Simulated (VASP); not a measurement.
Here is a VASP 6.6.1 calculation.

Contents of POSCAR:

```
CaS
1.0
    0.0000000000      2.8479335931      2.8479335931
    2.8479335931      0.0000000000      2.8479335931
    2.8479335931      2.8479335931      0.0000000000
Ca S
1 1
Direct
    0.0000000000      0.0000000000      0.0000000000
    0.5000000000      0.5000000000      0.5000000000
```

File INCAR.step1:

```
SYSTEM = CaS
PREC = Accurate
ENCUT = 400
EDIFF = 1E-5
ISMEAR = 0
SIGMA = 0.01
LREAL = .FALSE.
LASPH = .TRUE.
NELM = 120
ALGO = Normal
ISIF = 2
LWAVE = .TRUE.
GGA = PE
NBANDS = 15
GGA_COMPAT = .FALSE.
```

Contents of INCAR.step2:

```
SYSTEM = CaS
PREC = Accurate
ENCUT = 400
EDIFF = 1E-6
ISMEAR = 0
SIGMA = 0.01
LREAL = .FALSE.
LASPH = .TRUE.
NELM = 120
ALGO = Normal
ISIF = 2
LWAVE = .FALSE.
LCHARG = .TRUE.
GGA = PE
LHFCALC = .TRUE.
HFSCREEN = 0.2079
PRECFOCK = Normal
LELF = .TRUE.
LVHAR = .TRUE.
ISTART = 1
NBANDS = 15
GGA_COMPAT = .FALSE.
```

File KPOINTS:

```
regular mesh
0
G
  6 6 6
  0 0 0
```

Potentials or basis: VASP PAW PBE potentials, release 64 (Ca_sv, S).

The run is started by

```sh
$ cat potpaw_PBE.64/Ca_sv/POTCAR potpaw_PBE.64/S/POTCAR > POTCAR
$ cp INCAR.step1 INCAR
$ mpirun -np 1 vasp_std > vasp.out
$ cp INCAR.step2 INCAR
$ mpirun -np 1 vasp_std > vasp.out
```

Task: Predict the pressure.

Result: 0.3 GPa.

Task: What does it give for the band gap on the k mesh?

Result: 3.40 eV (least direct gap 4.31 eV).

Caveat: the PAW data sets were made with another functional, which shifts forces and pressure a little. A k mesh can miss the band edges.

Time and hardware: the HSE06 single point behind this (2 atoms in its input) took 33 min (wall time) on one MPI rank of virtual AMD Turin. The host was shared with other jobs.
